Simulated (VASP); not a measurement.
# BAs (Imm2) in VASP: notebook, part 2 of 2

VASP 6.6.1.

## 3. Single point, PBE

File INCAR:

```
  ALGO = Normal
  EDIFF = 1E-6
  ENCUT = 500
  GGA = PE
  GGA_COMPAT = False
  ISIF = 2
  ISMEAR = -1
  LASPH = True
  LCHARG = True
  LELF = True
  LREAL = False
  LVHAR = True
  LWAVE = False
  NBANDS = 11
  NELM = 120
  PREC = Accurate
  SIGMA = 0.02
```

File KPOINTS:

```
k-points
0
Gamma
  6 6 6
```

File POSCAR:

```
BAs
1.0
    0.0000000000      2.3885000000      2.3885000000
    2.3885000000      0.0000000000      2.3885000000
    2.3885000000      2.3885000000      0.0000000000
B As
1 1
Direct
   -0.0020933640      0.0020933640      0.0020933640
    0.2500000000      0.2500000000      0.2500000000
```

Potentials or basis: VASP PAW PBE potentials, release 64 (B, As).

Run with:

```bash
cat potpaw_PBE.64/B/POTCAR potpaw_PBE.64/As/POTCAR > POTCAR
mpirun -np 1 vasp_std > vasp.out
```

OUTCAR:

```text
EDIFF = 1E-6
   ENCUT = 500
   GGA = PE
   ISIF = 2
   ISMEAR = -1
   LASPH = True
   LREAL = False
   NELM = 120
   PREC = Accurate

 ion  position               nearest neighbor table
   1  0.998  0.002  0.002-   2 2.06   2 2.06   2 2.07   2 2.07
   2  0.250  0.250  0.250-   1 2.06   1 2.06   1 2.07   1 2.07

  LATTYP: Found a face centered cubic cell.
 ALAT       =     4.7770000000

  Lattice vectors:

 A1 = (   0.0000000000,   2.3885000000,   2.3885000000)
 A2 = (   2.3885000000,   0.0000000000,   2.3885000000)
 A3 = (   2.3885000000,   2.3885000000,   0.0000000000)

Analysis of symmetry for initial positions (statically):
=====================================================================
 Subroutine PRICEL returns:
 Original cell was already a primitive cell.

 Routine SETGRP: Setting up the symmetry group for a
 face centered cubic supercell.

 Subroutine GETGRP returns: Found  4 space group operations
 (whereof  4 operations were pure point group operations)
 out of a pool of 48 trial point group operations.

The static configuration has the point symmetry C_2v.

Analysis of symmetry for dynamics (positions and initial velocities):
=====================================================================
 Subroutine PRICEL returns:
 Original cell was already a primitive cell.

 Routine SETGRP: Setting up the symmetry group for a
 face centered cubic supercell.

 Subroutine GETGRP returns: Found  4 space group operations
 (whereof  4 operations were pure point group operations)
 out of a pool of 48 trial point group operations.

The dynamic configuration has the point symmetry C_2v.

 Subroutine INISYM returns: Found  4 space group operations
 (whereof  4 operations are pure point group operations),
 and found     1 'primitive' translations

----------------------------------------------------------------------------------------

                                     Primitive cell

  volume of cell :      27.2525

  direct lattice vectors                    reciprocal lattice vectors
     0.000000000  2.388500000  2.388500000    -0.209336404  0.209336404  0.209336404
     2.388500000  0.000000000  2.388500000     0.209336404 -0.209336404  0.209336404
     2.388500000  2.388500000  0.000000000     0.209336404  0.209336404 -0.209336404

  length of vectors
     3.377849094  3.377849094  3.377849094     0.362581287  0.362581287  0.362581287

  position of ions in fractional coordinates (direct lattice)
     0.997906636  0.002093364  0.002093364
     0.250000000  0.250000000  0.250000000

  ion indices of the primitive-cell ions
   primitive index   ion index
                 1           1
                 2           2

----------------------------------------------------------------------------------------

 KPOINTS: k-points

Automatic generation of k-mesh.
 Grid dimensions read from file:
 generate k-points for:    6    6    6

 Generating k-lattice:

  Cartesian coordinates                     Fractional coordinates (reciprocal lattice)
    -0.034889401  0.034889401  0.034889401     0.166666667  0.000000000  0.000000000
     0.034889401 -0.034889401  0.034889401     0.000000000  0.166666667  0.000000000
     0.034889401  0.034889401 -0.034889401     0.000000000  0.000000000  0.166666667

  Length of vectors
     0.060430214  0.060430214  0.060430214

  Shift w.r.t. Gamma in fractional coordinates (k-lattice)
     0.000000000  0.000000000  0.000000000

 Subroutine IBZKPT returns following result:
 ===========================================

 Found     46 irreducible k-points:

 Following reciprocal coordinates:
            Coordinates               Weight
  0.000000  0.000000  0.000000      1.000000
  0.166667  0.000000  0.000000      4.000000
  0.000000  0.166667  0.000000      4.000000
  0.333333  0.000000  0.000000      4.000000
  0.000000  0.333333  0.000000      4.000000
  0.500000  0.000000  0.000000      2.000000
[... 16 lines left out ...]
  0.000000 -0.166667  0.166667      2.000000
 -0.333333 -0.166667 -0.166667      2.000000
 [... further k-points ...]
   k-points           NKPTS =     46   k-points in BZ     NKDIM =     46   number of bands    NBANDS=     11
   number of dos      NEDOS =    301   number of ions     NIONS =      2
   total plane-waves  NPLWV =  21952
   dimension x,y,z NGX =    28 NGY =   28 NGZ =   28
   dimension x,y,z NGXF=    56 NGYF=   56 NGZF=   56
   ions per type =               1   1
   NGX,Y,Z   is equivalent  to a cutoff of  13.78, 13.78, 13.78 a.u.
   NGXF,Y,Z  is equivalent  to a cutoff of  27.56, 27.56, 27.56 a.u.
 SYSTEM =  unknown system
   PREC   = accura    normal or accurate (medium, high low for compatibility)
   ISTART =      0    job   : 0-new  1-cont  2-samecut
   ICHARG =      2    charge: 1-file 2-atom 10-const
   ISPIN  =      1    spin polarized calculation?
   LNONCOLLINEAR =      F non collinear calculations
   LSORBIT =      F    spin-orbit coupling
   LASPH  =      T    aspherical Exc in radial PAW
   ENCUT  =  500.0 eV  36.75 Ry    6.06 a.u.   6.16  6.16  6.16*2*pi/ulx,y,z
   NELM   =    120;   NELMIN=  2; NELMDL= -5     # of ELM steps
   EDIFF  = 0.1E-05   stopping-criterion for ELM
   LREAL  =      F    real-space projection
   EDIFFG = 0.1E-04   stopping-criterion for IOM
   NSW    =      0    number of steps for IOM
   IBRION =     -1    ionic relax: 0-MD 1-quasi-New 2-CG
   NFREE  =      0    steps in history (QN), initial steepest desc. (CG)
   ISIF   =      2    stress and relaxation
   ISYM   =      2    0-nonsym 1-usesym 2-fastsym
   POTIM  = 0.5000    time-step for ionic-motion
   TEBEG  =    0.0;   TEEND  =   0.0 temperature during run
   PSTRESS=    0.0 pullay stress
   NELECT =       8.0000    total number of electrons
   NUPDOWN=      -1.0000    fix difference up-down
   EMIN   =  10.00;   EMAX   =-10.00  energy-range for DOS
   EFERMI =   0.00;   METHOD = LEGACY
   ISMEAR =    -1;   SIGMA  =   0.02  broadening in eV -4-tet -1-fermi 0-gaus
   EFERMI_NEDOS =   21; number of points for ismear=-14 and -15
   IALGO  =     38    algorithm
   IMIX   =      4    mixing-type and parameters
     AMIX     =   0.40;   BMIX     =  1.00
     AMIX_MAG =   1.60;   BMIX_MAG =  1.00
  volume/ion in A,a.u.               =      13.63        91.95
  Fermi-wavevector in a.u.,A,eV,Ry     =   1.088018  2.056057 16.106360  1.183784
  Thomas-Fermi vector in A             =   2.224191
   LORBIT       =      0    0 simple, 1 ext, 2 COOP (PROOUT), +10 PAW based schemes
   GGA     = PE    functional components
   LHFCALC =     F    Hartree Fock is set to
   AEXX    =    0.0000 exact exchange contribution
   IVDW    =     0    specifies the selected vdW correction
   LEPSILON=     F    determine dielectric tensor
   LRPA    =     F    only Hartree local field effects (RPA)
 non-spin polarized calculation
  energy-cutoff  :      500.00
  volume of cell :       27.25
 maximum number of plane-waves:       701
 NGX is ok and might be reduce to    28
   NGX = 13   NGY = 13   NGZ = 13

 number of electron       8.0000000 magnetization

 Free energy of the ion-electron system (eV)
  ---------------------------------------------------
  ext. energy  EPLUGINS =         0.00000000
  ---------------------------------------------------
  free energy    TOTEN  =       -11.38652433 eV

  energy without entropy =      -11.38652433  energy(sigma->0) =      -11.38652433

 E-fermi :   6.6086     XC(G=0): -10.5810

 val. band max:        6.2030268609   @ k =   0.0000   0.0000   0.0000
 cond. band min:       7.4044143964   @ k =   0.0000   0.3333   0.3333
 fundamental gap:      1.2013875356
 Fermi energy:         6.6085899184

 k-point     1 :       0.0000    0.0000    0.0000
  band No.  band energies     occupation
      1      -9.2707      2.00000
      2       6.0620      2.00000
      3       6.1330      2.00000
      4       6.2030      2.00000
      5       9.3520      0.00000
      6       9.4058      0.00000
      7       9.4610      0.00000
      8      10.8197      0.00000
      9      15.7140      0.00000
     10      19.0789      0.00000
     11      19.0791      0.00000
[... 309 lines left out ...]
 k-point    24 :      -0.3333   -0.1667   -0.1667
  band No.  band energies     occupation
      1      -8.0825      2.00000
      2       1.5445      2.00000
      3       2.8451      2.00000
      4       5.2952      2.00000
      5      10.1348      0.00000
      6      10.6416      0.00000
      7      11.5854      0.00000
      8      13.1201      0.00000
      9      15.9894      0.00000
     10      18.3437      0.00000
     11      19.2362      0.00000

 [... further k-points ...]
[... 5 lines left out ...]
  --------------------------------------------------------------------------------------
  -------------------------------------------------------------------------------------
  Total        0.5898144      0.5913635      0.5913635      0.0000000      0.0754537      0.0000000
  in kB       34.6753016     34.7663716     34.7663716      0.0000000      4.4359383      0.0000000
  external PRESSURE =      34.7360149 kB  Pullay stress =       0.0000000 kB

 VOLUME and BASIS-vectors are now :
 -----------------------------------------------------------------------------
  energy-cutoff  :      500.00
  volume of cell :       27.25
      direct lattice vectors                 reciprocal lattice vectors
     0.000000000  2.388500000  2.388500000    -0.209336404  0.209336404  0.209336404
     2.388500000  0.000000000  2.388500000     0.209336404 -0.209336404  0.209336404
     2.388500000  2.388500000  0.000000000     0.209336404  0.209336404 -0.209336404

 POSITION                                       TOTAL-FORCE (eV/Angst)
 -----------------------------------------------------------------------------------
      0.01000      2.38850      2.38850        -0.169194      0.000000      0.000000
      1.19425      1.19425      1.19425         0.169194      0.000000      0.000000
 -----------------------------------------------------------------------------------
    total drift:                               -0.000006     -0.000000     -0.000000

  FREE ENERGIE OF THE ION-ELECTRON SYSTEM (eV)
  ---------------------------------------------------
  free  energy   TOTEN  =       -11.3865243343 eV

  energy  without entropy=      -11.3865243343  energy(sigma->0) =      -11.38652433
```

stdout:

```text
POSCAR found type information on POSCAR B As
 POSCAR found :  2 types and       2 ions
 scaLAPACK will be used
 LDA part: xc-table for (Slater+PW92), standard interpolation
 POSCAR, INCAR and KPOINTS ok, starting setup
 FFT: planning ... GRIDC
 FFT: planning ... GRID_SOFT
 FFT: planning ... GRID
 WAVECAR not read
 entering main loop
```

It took 7 s on 1 thread of Intel Xeon 6975P-C (Granite Rapids), shared host; peak memory 0.16 GiB.

What came out:

```
Free energy            : -11.3865 eV
Pressure               : 3.5 GPa
Largest force          : 0.169 eV/Å
Band gap on the k mesh : 1.20 eV, indirect (least direct gap 3.15 eV)
```

Forces in eV/Å, atoms in the order of the input:
```
B   -0.169  0.000  0.000
As   0.169  0.000  0.000
```

Stress tensor (GPa, compression positive):
```
3.47 0.00 0.00
0.00 3.48 0.44
0.00 0.44 3.48
```

A k mesh can miss the band edges. Expect the measured gap to be larger: semilocal functionals such as PBE lack the derivative discontinuity.

## 4. Single point, PBE

File INCAR:

```
SYSTEM = BAs
PREC     = Accurate       ! precision mode
ENCUT    = 500            ! plane-wave cutoff, eV
EDIFF    = 1E-6           ! SCF threshold, eV
ISMEAR   = -1             ! smearing method
SIGMA    = 0.02           ! smearing width, eV
LREAL    = .FALSE.        ! projectors in reciprocal space
LASPH    = .TRUE.         ! aspherical terms in the spheres
NELM     = 120            ! most SCF steps
ALGO     = Normal         ! electronic algorithm
ISIF     = 2              ! what is computed and relaxed
LWAVE    = .FALSE.        ! write WAVECAR
LCHARG   = .FALSE.        ! write CHGCAR
GGA      = PE             ! functional
NBANDS   = 11             ! bands
GGA_COMPAT= .FALSE.
```

File KPOINTS:

```
regular mesh
0
G
  6 6 6
  0 0 0
```

Edit POSCAR of step 3 so:

```diff
@@ -8,3 +8,3 @@
 Direct
-   -0.0020933640      0.0020933640      0.0020933640
+   -0.0041867281      0.0041867281      0.0041867281
     0.2500000000      0.2500000000      0.2500000000
```

Potentials or basis: VASP PAW PBE potentials, release 64 (B, As).

Run with:

```bash
cat potpaw_PBE.64/B/POTCAR potpaw_PBE.64/As/POTCAR > POTCAR
mpirun -np 1 vasp_std > vasp.out
```

OUTCAR:

```text
SYSTEM = BAs
   PREC = Accurate
   ENCUT = 500
   EDIFF = 1E-6
   ISMEAR = -1
   LREAL = .FALSE.
   LASPH = .TRUE.
   NELM = 120
   ISIF = 2
   GGA = PE

 ion  position               nearest neighbor table
   1  0.996  0.004  0.004-   2 2.06   2 2.06   2 2.08   2 2.08
   2  0.250  0.250  0.250-   1 2.06   1 2.06   1 2.08   1 2.08

  LATTYP: Found a face centered cubic cell.
 ALAT       =     4.7770000000

  Lattice vectors:

 A1 = (   0.0000000000,   2.3885000000,   2.3885000000)
 A2 = (   2.3885000000,   0.0000000000,   2.3885000000)
 A3 = (   2.3885000000,   2.3885000000,   0.0000000000)

Analysis of symmetry for initial positions (statically):
=====================================================================
 Subroutine PRICEL returns:
 Original cell was already a primitive cell.

 Routine SETGRP: Setting up the symmetry group for a
 face centered cubic supercell.

 Subroutine GETGRP returns: Found  4 space group operations
 (whereof  4 operations were pure point group operations)
 out of a pool of 48 trial point group operations.

The static configuration has the point symmetry C_2v.

Analysis of symmetry for dynamics (positions and initial velocities):
=====================================================================
 Subroutine PRICEL returns:
 Original cell was already a primitive cell.

 Routine SETGRP: Setting up the symmetry group for a
 face centered cubic supercell.

 Subroutine GETGRP returns: Found  4 space group operations
 (whereof  4 operations were pure point group operations)
 out of a pool of 48 trial point group operations.

The dynamic configuration has the point symmetry C_2v.

 Subroutine INISYM returns: Found  4 space group operations
 (whereof  4 operations are pure point group operations),
 and found     1 'primitive' translations

[... 119 lines left out ...]
   GGA     = PE    functional components
   LHFCALC =     F    Hartree Fock is set to
   AEXX    =    0.0000 exact exchange contribution
   IVDW    =     0    specifies the selected vdW correction
   LEPSILON=     F    determine dielectric tensor
   LRPA    =     F    only Hartree local field effects (RPA)
 non-spin polarized calculation
  energy-cutoff  :      500.00
  volume of cell :       27.25
 maximum number of plane-waves:       701
 NGX is ok and might be reduce to    28
   NGX = 13   NGY = 13   NGZ = 13

 number of electron       8.0000000 magnetization

 Free energy of the ion-electron system (eV)
  ---------------------------------------------------
  ext. energy  EPLUGINS =         0.00000000
  ---------------------------------------------------
  free energy    TOTEN  =       -11.38398703 eV

  energy without entropy =      -11.38398703  energy(sigma->0) =      -11.38398703

 E-fermi :   6.7296     XC(G=0): -10.5811

 val. band max:        6.2734186126   @ k =   0.0000   0.0000   0.0000
 cond. band min:       7.4026146933   @ k =   0.0000   0.3333   0.3333
 fundamental gap:      1.1291960807
 Fermi energy:         6.7295514842

 k-point     1 :       0.0000    0.0000    0.0000
  band No.  band energies     occupation
      1      -9.2711      2.00000
      2       5.9915      2.00000
      3       6.1344      2.00000
      4       6.2734      2.00000
      5       9.2977      0.00000
      6       9.4041      0.00000
      7       9.5158      0.00000
      8      10.8194      0.00000
      9      15.7132      0.00000
     10      19.0786      0.00000
     11      19.0792      0.00000
[... 309 lines left out ...]
 k-point    24 :      -0.3333   -0.1667   -0.1667
  band No.  band energies     occupation
      1      -8.0812      2.00000
      2       1.5014      2.00000
      3       2.8511      2.00000
      4       5.3485      2.00000
      5      10.1487      0.00000
      6      10.5888      0.00000
      7      11.6224      0.00000
      8      13.1281      0.00000
      9      15.9900      0.00000
     10      18.3189      0.00000
     11      19.2252      0.00000

 [... further k-points ...]

------------------------ aborting loop because EDIFF is reached ----------------------------------------

  FORCE on cell =-STRESS in cart. coord.  units (eV):
  Direction    XX          YY          ZZ          XY          YZ          ZX
  --------------------------------------------------------------------------------------
  -------------------------------------------------------------------------------------
  Total        0.5900892      0.5962804      0.5962804      0.0000000      0.1509285      0.0000000
  in kB       34.6914527     35.0554342     35.0554342      0.0000000      8.8731120      0.0000000
  external PRESSURE =      34.9341070 kB  Pullay stress =       0.0000000 kB

 VOLUME and BASIS-vectors are now :
 -----------------------------------------------------------------------------
  energy-cutoff  :      500.00
  volume of cell :       27.25
      direct lattice vectors                 reciprocal lattice vectors
     0.000000000  2.388500000  2.388500000    -0.209336404  0.209336404  0.209336404
     2.388500000  0.000000000  2.388500000     0.209336404 -0.209336404  0.209336404
     2.388500000  2.388500000  0.000000000     0.209336404  0.209336404 -0.209336404

 POSITION                                       TOTAL-FORCE (eV/Angst)
 -----------------------------------------------------------------------------------
      0.02000      2.38850      2.38850        -0.338276      0.000000      0.000000
      1.19425      1.19425      1.19425         0.338276     -0.000000     -0.000000
 -----------------------------------------------------------------------------------
    total drift:                               -0.000011      0.000000      0.000000

  FREE ENERGIE OF THE ION-ELECTRON SYSTEM (eV)
  ---------------------------------------------------
  free  energy   TOTEN  =       -11.3839870300 eV

  energy  without entropy=      -11.3839870300  energy(sigma->0) =      -11.38398703
```

stdout:

```text
POSCAR found type information on POSCAR B As
 POSCAR found :  2 types and       2 ions
 scaLAPACK will be used
 LDA part: xc-table for (Slater+PW92), standard interpolation
 POSCAR, INCAR and KPOINTS ok, starting setup
 FFT: planning ... GRIDC
 FFT: planning ... GRID_SOFT
 FFT: planning ... GRID
 WAVECAR not read
 entering main loop
```

Run time: 6.8 s. Hardware: 1 thread of Intel Xeon 6975P-C (Granite Rapids), shared host; peak memory 0.15 GiB.

What came out:

- Free energy: -11.3840 eV
- Pressure: 3.5 GPa
- Largest force: 0.338 eV/Å
- Band gap on the k mesh: 1.13 eV, indirect (least direct gap 3.02 eV)

Forces on the atoms (eV/Å):
```
B   -0.338  0.000  0.000
As   0.338  0.000  0.000
```

Stress tensor (GPa, compression positive):
```
3.47 0.00 0.00
0.00 3.51 0.89
0.00 0.89 3.51
```
